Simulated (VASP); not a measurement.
# Si62Sb (a cell with a defect) in VASP: a series of runs, part 2 of 2

VASP 6.6.1. Earlier steps stand in the parts before.

## (3) Single point, PBE, collinear spin

The input, INCAR:

```
SYSTEM = Si62Sb
  ALGO = Normal
  EDIFF = 1E-6
  ENCUT = 520
  GGA = PE
  ISIF = 2
  ISMEAR = 0
  ISPIN = 2
  LASPH = .TRUE.
  LCHARG = .FALSE.
  LORBIT = 11
  LREAL = Auto
  LWAVE = .FALSE.
  MAGMOM = 0 0 0 0 0 0 0 0 0 0 0 0 0 0 0 0 0 0 0 0 0 0 0 0 0 0 0 0 0 0 0 0 0 0 0 0 0 0 0 0 0 0 0 0 0 0 0 0 0 0 0 0 0 0 0 0 0 0 0 0 0 0 1
  NBANDS = 168
  NELECT = 255.0
  NELM = 150
  PREC = Accurate
  SIGMA = 0.02
```

The input, KPOINTS:

```
k-points
0
G
  1 1 1
  0 0 0
```

The input, POSCAR:

```
Si62Sb
1.0
   10.8600000000      0.0000000000      0.0000000000
    0.0000000000     10.8600000000      0.0000000000
    0.0000000000      0.0000000000     10.8600000000
Si Sb
62 1
Direct
    0.5006463860      0.0064195276      0.0033855383
    0.6319078905      0.1322982513      0.1213328141
    0.7557945990      0.2554513516     -0.0064332620
    0.8778645731      0.3794796616      0.1229394325
    0.7491363616      0.0006491336      0.2493709561
    0.8758095851      0.1258129705      0.3732246155
   -0.0029644975      0.0005359648      0.0033405377
    0.1263501036      0.1287926620      0.1227367059
    0.2516042179      0.2537996666     -0.0025780659
    0.3777782885      0.3736068427      0.1265373565
    0.5034052457      0.4963566675      0.0030626583
    0.6248450554      0.6279994242      0.1229387160
    0.7510597421      0.7515942242     -0.0008589392
    0.8760107440      0.8736185526      0.1271652067
    0.2455671353      0.0003226248      0.2520652982
    0.3763558460      0.1192612381      0.3772268739
    0.5014579384      0.2455065640      0.2515592821
    0.6224196181      0.3744432323      0.3747701848
    0.7476147835      0.4994437452      0.2481378073
    0.8810830728      0.6229794415      0.3677869010
    0.4995037663     -0.0075123423      0.5079822813
    0.6252879744      0.1257856048      0.6237454388
    0.7510527913      0.2509931965      0.4980764712
    0.8744152508      0.3745271960      0.6264972126
    0.7409441573     -0.0076976983      0.7495117971
    0.8716168456      0.1192133997      0.8724632107
    0.0045875096      0.5038271452     -0.0029994465
    0.1433438226      0.6318660281      0.1056857531
    0.2692803827      0.7664892311     -0.0201647408
    0.3758048859      0.8815379531      0.1267413250
    0.0006128918      0.2521846611      0.2484196719
    0.1260061748      0.3795381906      0.3711282263
    0.2520145978      0.5038578947      0.2444629176
    0.3759612673      0.6265626147      0.3742726237
    0.4993421490      0.7524220699      0.2488578345
    0.6246313443      0.8751454842      0.3755039315
   -0.0002958072      0.0007017586      0.4999836941
    0.1278047240      0.1322255377      0.6172170830
    0.2554340081      0.2554654038      0.4931982843
    0.3759084445      0.3779690692      0.6241150663
    0.5031786988      0.5028263283      0.4998998925
    0.6302680624      0.6291972680      0.6188288788
    0.7567565536      0.7500060635      0.4922494845
    0.8735231885      0.8750922314      0.6243514685
    0.2457850747      0.0062452308      0.7484632831
    0.3753789802      0.1276546512      0.8736860923
    0.5004422214      0.2522140436      0.7485348417
    0.6249022441      0.3780288948      0.8729361604
    0.7492748190      0.5028073124      0.7458452949
    0.8747947542      0.6265982179      0.8731172773
    0.0092655385      0.7454367613      0.2397467293
    0.1217775929      0.8734551474      0.3732073105
    0.0009264408      0.4996911229      0.5013144807
    0.1261631893      0.6277733562      0.6243437578
    0.2499367254      0.7514223150      0.4981394795
    0.3661741851      0.8717269256      0.6336089768
   -0.0025642926      0.2454528416      0.7475721740
    0.1223682162      0.3734575401      0.8711925534
    0.2461045733      0.4962491702      0.7459333274
    0.6153148494      0.8717397175      0.8829777837
    0.0002199505      0.7523700210      0.7496655836
    0.1222807820      0.8814899748      0.8732322237
    0.4453672822      0.7101434197      0.8034699921
```

Potentials or basis: VASP PAW PBE potentials, release 64 (Si, Sb).

On the command line:

```console
$ cat potpaw_PBE.64/Si/POTCAR potpaw_PBE.64/Sb/POTCAR > POTCAR
$ mpirun -np 1 vasp_gam > vasp.out
```

OUTCAR:

```text
SYSTEM = Si62Sb
   EDIFF = 1E-6
   ENCUT = 520
   GGA = PE
   ISIF = 2
   ISMEAR = 0
   ISPIN = 2
   LASPH = .TRUE.
   LORBIT = 11
   LREAL = Auto
   NELECT = 255.0
   NELM = 150
   PREC = Accurate

 ion  position               nearest neighbor table
   1  0.501  0.006  0.003-  60 2.32  30 2.34   2 2.35  46 2.36
   2  0.632  0.132  0.121-  17 2.35   3 2.35   1 2.35   5 2.37
   3  0.756  0.255  0.994-  26 2.35  48 2.35   2 2.35   4 2.35
   4  0.878  0.379  0.123-  31 2.35   3 2.35  19 2.36  27 2.36
   5  0.749  0.001  0.249-   6 2.36  36 2.36  14 2.36   2 2.37
   6  0.876  0.126  0.373-  23 2.35   5 2.36  37 2.36  31 2.36
[... 54 lines left out ...]
  61  0.000  0.752  0.750-  50 2.35  44 2.35  62 2.35  54 2.36
  62  0.122  0.881  0.873-  29 2.33  45 2.34   7 2.35  61 2.35
  63  0.445  0.710  0.803-  56 2.69  60 2.69  29 2.77  42 2.97  59 3.24  11 3.24

  LATTYP: Found a simple cubic cell.
 ALAT       =    10.8600000000

  Lattice vectors:

 A1 = (  10.8600000000,   0.0000000000,   0.0000000000)
 A2 = (   0.0000000000,  10.8600000000,   0.0000000000)
 A3 = (   0.0000000000,   0.0000000000,  10.8600000000)

Analysis of symmetry for initial positions (statically):
=====================================================================
 Subroutine PRICEL returns:
 Original cell was already a primitive cell.

 Routine SETGRP: Setting up the symmetry group for a
 simple cubic supercell.

 Subroutine GETGRP returns: Found  1 space group operations
 (whereof  1 operations were pure point group operations)
 out of a pool of 48 trial point group operations.

The static configuration has the point symmetry C_1 .

Analysis of symmetry for dynamics (positions and initial velocities):
=====================================================================
 Subroutine PRICEL returns:
 Original cell was already a primitive cell.

 Routine SETGRP: Setting up the symmetry group for a
[... 283 lines left out ...]
      6      -5.0388      1.00000
[... 131 lines left out ...]
    138       6.9773      0.00000
    139       7.0006      0.00000
 Fermi energy:         6.3360976926

 spin component 2

 k-point     1 :       0.0000    0.0000    0.0000
  band No.  band energies     occupation
      1      -6.1534      1.00000
      2      -5.1494      1.00000
      3      -5.0962      1.00000
      4      -5.0838      1.00000
      5      -5.0796      1.00000
      6      -5.0328      1.00000
[... 131 lines left out ...]
    138       7.0012      0.00000
    139       7.0176      0.00000
 [bands above 139 left out]

------------------------ aborting loop because EDIFF is reached ----------------------------------------

  FORCE on cell =-STRESS in cart. coord.  units (eV):
  Direction    XX          YY          ZZ          XY          YZ          ZX
  --------------------------------------------------------------------------------------
  -------------------------------------------------------------------------------------
  Total       33.9715076     36.8667949     33.9175902     -3.1881163      3.3758016     -0.6511056
  in kB       42.4948134     46.1165159     42.4273684     -3.9880011      4.2227758     -0.8144653
  external PRESSURE =      43.6795659 kB  Pullay stress =       0.0000000 kB

 VOLUME and BASIS-vectors are now :
 -----------------------------------------------------------------------------
  energy-cutoff  :      520.00
  volume of cell :     1280.82
      direct lattice vectors                 reciprocal lattice vectors
    10.860000000  0.000000000  0.000000000     0.092081031  0.000000000  0.000000000
     0.000000000 10.860000000  0.000000000     0.000000000  0.092081031  0.000000000
     0.000000000  0.000000000 10.860000000     0.000000000  0.000000000  0.092081031

 POSITION                                       TOTAL-FORCE (eV/Angst)
 -----------------------------------------------------------------------------------
      5.43702      0.06972      0.03677        -0.008257      0.002407     -0.004263
      6.86252      1.43676      1.31767        -0.004673     -0.002634      0.004250
      8.20793      2.77420     10.79013        -0.002314     -0.001717     -0.001348
      9.53361      4.12115      1.33512         0.001865     -0.001931      0.005967
      8.13562      0.00705      2.70817         0.000788      0.002833      0.001946
      9.51129      1.36633      4.05322         0.004355     -0.000669     -0.000997
[... 55 lines left out ...]
      1.32797      9.57298      9.48330        -0.002186     -0.003111      0.003164
      4.83669      7.71216      8.72568         0.019645     -0.057164      0.003259
 -----------------------------------------------------------------------------------
    total drift:                               -0.007464     -0.003610      0.000725

  FREE ENERGIE OF THE ION-ELECTRON SYSTEM (eV)
  ---------------------------------------------------
  free  energy   TOTEN  =      -318.2731187873 eV

  energy  without entropy=     -318.2731187867  energy(sigma->0) =     -318.27311879

 total charge

# of ion       s       p       d       tot
------------------------------------------
    1        0.743   0.967   0.000   1.710
    2        0.747   0.959   0.000   1.706
    3        0.742   0.955   0.000   1.697
    4        0.740   0.956   0.000   1.697
    5        0.741   0.956   0.000   1.697
    6        0.741   0.960   0.000   1.701
[... 55 lines left out ...]
   62        0.745   0.963   0.000   1.708
   63        1.227   1.143   0.050   2.420
--------------------------------------------------
tot         47.394  60.187   0.050 107.632

 magnetization (x)

# of ion       s       p       d       tot
------------------------------------------
    1        0.004   0.000   0.000   0.004
    2        0.000   0.005   0.000   0.005
    3        0.001   0.004   0.000   0.005
    4       -0.000   0.001   0.000   0.001
    5        0.001  -0.000   0.000   0.001
    6       -0.001  -0.001   0.000  -0.001
[... 55 lines left out ...]
   62       -0.000   0.003   0.000   0.002
   63        0.001  -0.003   0.004   0.002
--------------------------------------------------
tot          0.069   0.248   0.004   0.321
```

OSZICAR:

```text
N       E                     dE             d eps       ncg     rms          rms(c)
DAV:   1     0.131757000473E+04    0.13176E+04   -0.11040E+05   672   0.133E+03
DAV:   2    -0.155126617418E+03   -0.14727E+04   -0.13858E+04   888   0.215E+02
DAV:   3    -0.319881308256E+03   -0.16475E+03   -0.15840E+03   840   0.640E+01
DAV:   4    -0.324958750586E+03   -0.50774E+01   -0.50280E+01   792   0.133E+01
DAV:   5    -0.325083841214E+03   -0.12509E+00   -0.12479E+00   816   0.232E+00    0.276E+01
DAV:   6    -0.320065283035E+03    0.50186E+01   -0.39841E+00   768   0.326E+00    0.169E+01
DAV:   7    -0.318205753370E+03    0.18595E+01   -0.62675E+00   760   0.409E+00    0.207E+00
DAV:   8    -0.318261505629E+03   -0.55752E-01   -0.49987E-01   752   0.138E+00    0.142E+00
DAV:   9    -0.318262148600E+03   -0.64297E-03   -0.42863E-02   800   0.373E-01    0.919E-01
DAV:  10    -0.318269173266E+03   -0.70247E-02   -0.16371E-02   776   0.223E-01    0.354E-01
DAV:  11    -0.318271900112E+03   -0.27268E-02   -0.34140E-03   784   0.108E-01    0.153E-01
DAV:  12    -0.318272738912E+03   -0.83880E-03   -0.55348E-04   744   0.468E-02    0.932E-02
DAV:  13    -0.318273079441E+03   -0.34053E-03   -0.33706E-04   744   0.385E-02    0.300E-02
DAV:  14    -0.318273113671E+03   -0.34231E-04   -0.57735E-05   784   0.153E-02    0.158E-02
DAV:  15    -0.318273115031E+03   -0.13599E-05   -0.43579E-06   696   0.462E-03    0.102E-02
DAV:  16    -0.318273116859E+03   -0.18274E-05   -0.37219E-06   648   0.386E-03    0.343E-03
DAV:  17    -0.318273118456E+03   -0.15975E-05   -0.10390E-06   448   0.205E-03    0.126E-03
DAV:  18    -0.318273118787E+03   -0.33098E-06   -0.15931E-07   432   0.921E-04
   1 F= -.31827312E+03 E0= -.31827312E+03  d E =-.543863E-09  mag=     1.0000
```

It took 11 min on 1 thread of Intel Xeon (Emerald Rapids), shared host; peak memory 1.4 GiB.

What came out:

| Quantity | Value |
| --- | --- |
| Free energy | -318.2731 eV |
| Largest force | 0.061 eV/Å |
| Net moment | 1.00 μB per cell |
| Site moments | Si +0.00, +0.01, -0.00, +0.08, +0.02 (each value once); Sb +0.00 μB |
| Valence electrons inside the program's atomic spheres | Si 1.71, 1.70, 1.68, 1.69, 1.67, 1.66 (each value once); Sb 2.42 |

Forces in eV/Å, atoms in the order of the input:
```
Si  -0.008  0.002 -0.004
Si  -0.005 -0.003  0.004
Si  -0.002 -0.002 -0.001
Si   0.002 -0.002  0.006
Si   0.001  0.003  0.002
Si   0.004 -0.001 -0.001
Si   0.004  0.004 -0.002
Si  -0.006  0.001  0.007
Si   0.004  0.001 -0.006
Si  -0.003 -0.002  0.000
Si   0.019 -0.006  0.001
Si  -0.006 -0.005  0.002
Si   0.000 -0.005 -0.003
Si  -0.007 -0.004  0.001
Si   0.000  0.004 -0.008
Si   0.002 -0.003  0.003
Si  -0.005  0.005 -0.002
Si   0.006 -0.002 -0.003
Si   0.004  0.000  0.001
Si   0.003  0.001 -0.002
Si   0.000  0.005 -0.007
Si  -0.003 -0.001  0.006
Si  -0.002  0.001 -0.002
Si   0.003 -0.003 -0.001
Si   0.005  0.007 -0.006
Si   0.005 -0.001  0.009
Si   0.000  0.007 -0.005
Si  -0.012  0.001  0.016
Si  -0.033 -0.002  0.026
Si   0.005 -0.001  0.007
Si  -0.002  0.007 -0.001
Si  -0.002 -0.004  0.001
Si   0.007  0.007  0.000
Si   0.002 -0.004 -0.001
Si  -0.004  0.001  0.000
Si   0.003 -0.004  0.001
Si  -0.008  0.004 -0.004
Si  -0.003 -0.002  0.008
Si  -0.007 -0.006 -0.002
Si   0.009  0.004  0.003
Si   0.000  0.002 -0.003
Si  -0.013 -0.001  0.015
Si   0.006  0.007 -0.010
Si  -0.001 -0.003  0.001
Si   0.001  0.010  0.000
Si   0.002 -0.005 -0.002
Si  -0.003  0.005  0.001
Si  -0.002  0.000  0.003
Si   0.003  0.004 -0.003
Si   0.000 -0.005 -0.005
Si   0.002  0.003 -0.004
Si   0.004 -0.003  0.009
Si  -0.007 -0.006 -0.007
Si   0.002  0.002  0.007
Si  -0.001  0.000 -0.008
Si  -0.009  0.027 -0.035
Si   0.001  0.003 -0.006
Si   0.005  0.001  0.013
Si  -0.004 -0.002 -0.021
Si   0.029  0.018  0.007
Si  -0.001 -0.001  0.002
Si  -0.002 -0.003  0.003
Sb   0.020 -0.057  0.003
```

Caveat: the k points lie up to 0.58 Å⁻¹ apart; the cell carries a net charge on a neutralising background, which shifts energy and pressure; the cell is charged against a uniform background, so pressure and absolute levels hang on convention.
